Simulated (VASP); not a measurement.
Input of a VASP 6.6.1 run:

The input INCAR:

```
SYSTEM = HgTe
ALGO = Normal
EDIFF = 1E-6
ENCUT = 520
GGA = PE
ISIF = 2
ISMEAR = 0
IVDW = 12
LASPH = .TRUE.
LCHARG = .FALSE.
LREAL = .FALSE.
LWAVE = .FALSE.
NBANDS = 36
NELM = 60
PREC = Accurate
SIGMA = 0.02
```

Contents of KPOINTS:

```
k-points
0
G
  12 12 4
  0 0 0
```

The input POSCAR:

```
HgTe
1.0
    4.5233860690      0.0000000000      0.0000000000
   -2.2616930345      3.9173672468      0.0000000000
    0.0000000000      0.0000000000     10.2529969844
Hg Te
3 3
Direct
    0.3486036533      0.3486036533      0.0000000000
    0.0000000000      0.6513963467      0.6666666667
    0.6513963467      0.0000000000      0.3333333333
    0.4563114311      0.4563114311      0.5000000000
    0.0000000000      0.5436885689      0.1666666667
    0.5436885689      0.0000000000      0.8333333333
```

Potentials or basis: VASP PAW PBE potentials, release 64 (Hg, Te).

Run with:

```bash
$ cat potpaw_PBE.64/Hg/POTCAR potpaw_PBE.64/Te/POTCAR > POTCAR
$ mpirun -np 1 vasp_std > vasp.out
```

Question: What does it give for the pressure?

Answer: 0.1 GPa.

Question: Predict the band gap on the k mesh.

Answer: 0.41 eV, indirect (least direct gap 0.62 eV).

Forces in eV/Å, atoms in the order of the input:
```
Hg   0.004  0.007  0.000
Hg   0.004 -0.007  0.000
Hg  -0.008  0.000  0.000
Te  -0.013 -0.022  0.000
Te  -0.013  0.022  0.000
Te   0.026  0.000  0.000
```

Caveat: spin-orbit coupling is left out, which moves the levels of the heavy elements. A k mesh can miss the band edges.

The PBE+D3(BJ) single point behind this (6 atoms in its input) needed 15 min on one MPI rank of AMD EPYC 7R43 (Zen 3). The host was shared with other jobs, which can slow a run.
